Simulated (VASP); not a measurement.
Write the native input for VASP 6.6.1 that does the following.

```yaml
Task: single point
Functional: PBE
Potentials_or_basis: VASP PAW PBE potentials, release 64 (Pb_d, S)
Cutoff: 500 eV
k_mesh: 9 × 9 × 9
Occupations: gaussian, width 0.02 eV
Spin: no spin polarisation
Dipole_correction: no
Further_INCAR_settings: ALGO = Normal; EDIFF = 1e-06; NBANDS = 17
```

The structure of PbS lies in POSCAR:

```
PbS
1.0
   -0.0401666184      2.9943551732      2.9943551732
    2.9943551732     -0.0401666184      2.9943551732
    2.9943551732      2.9943551732     -0.0401666184
Pb S
1 1
Direct
    0.0000000000      0.0000000000      0.0000000000
    0.5000000000      0.5000000000      0.5000000000
```

This cell differs from its parent crystal: strained cell.

These files were run (other wordings do the same):

INCAR

```
ALGO     = Normal         # electronic algorithm
EDIFF    = 1E-6           # SCF threshold, eV
ENCUT    = 500            # plane-wave cutoff, eV
GGA      = PE             # functional
GGA_COMPAT= False        
ISIF     = 2              # what is computed and relaxed
ISMEAR   = 0              # smearing method
LASPH    = True           # aspherical terms in the spheres
LCHARG   = False          # write CHGCAR
LREAL    = False          # projectors in reciprocal space
LWAVE    = False          # write WAVECAR
NBANDS   = 17             # bands
NELM     = 120            # most SCF steps
PREC     = Accurate       # precision mode
SIGMA    = 0.02           # smearing width, eV
```

KPOINTS

```
k-points
0
Gamma
  9 9 9
```

Potentials or basis: VASP PAW PBE potentials, release 64 (Pb_d, S).

Run with:

```bash
$ cat potpaw_PBE.64/Pb_d/POTCAR potpaw_PBE.64/S/POTCAR > POTCAR
$ mpirun -np 1 vasp_std > vasp.out
```

It gave:

```
Pressure               : -0.6 GPa
Band gap on the k mesh : 0.74 eV (least direct gap 0.83 eV)
```

Caveat: the cell differs from its parent crystal (strained cell); spin-orbit coupling is left out, which moves the levels of the heavy elements.

Wall time 40 s on 1 thread of Intel Xeon 8481C, with other jobs on the host, peak memory 0.22 GiB.
